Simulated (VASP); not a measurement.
The system is NaH.

```
Na H
1.0
     0.00000    2.44000    2.44000
     2.44000    0.00000    2.44000
     2.44000    2.44000    0.00000
Na H
1 1
Cartesian
  0.0000 0.0000 0.0000
  2.4400 2.4400 2.4400
```

| Item | Value |
| --- | --- |
| Program | VASP 6.6.1 |
| Task | relaxation of cell and atoms |
| Functional | r2SCAN |
| Potentials or basis | VASP PAW PBE potentials, release 64 (Na_pv, H) |
| Cutoff | 550 eV |
| k mesh | 6 × 6 × 6 |
| Occupations | gaussian, width 0.02 eV |
| Spin | no spin polarisation |

At the start: pressure -1.3 GPa; volume 14.53 Å³/atom.

Task: Where does the relaxation end?

Result: Over 4 steps the energy falls by 4.0 meV/atom and the volume is 13.72 Å³/atom (-5.5 %); space group Fm-3m (No. 225, to 0.1 Å) before and after.

Step by step:
| step | energy change (eV) | largest force (eV/Å) | pressure (GPa) | volume (Å³) |
| --- | --- | --- | --- | --- |
| 1 | 0.0000 | 0.0000 | -1.28 | 29.05 |
| 2 | -0.0035 | 0.0000 | -0.93 | 28.57 |
| 3 | -0.0056 | 0.0000 | -0.65 | 28.19 |
| 4 | -0.0081 | 0.0000 | -0.19 | 27.44 |

Final structure:
```yaml
crystal:
  lattice:
    - [0.00000, 2.39410, 2.39410]
    - [2.39410, 0.00000, 2.39410]
    - [2.39410, 2.39410, 0.00000]
  atoms:
    - { symbol: Na, position: [0.00000, 0.00000, 0.00000] }
    - { symbol: H, position: [0.50000, 0.50000, 0.50000] }
```

Caveat: the PAW data sets were made with another functional, which shifts forces and pressure a little.

Time and hardware: the r2SCAN cell relaxation behind this (2 atoms in its input) took 86 s on one MPI rank of AMD EPYC 7R13 (Zen 3). Command: `mpirun -np 1 vasp_std > vasp.out`. The host was shared with other jobs.
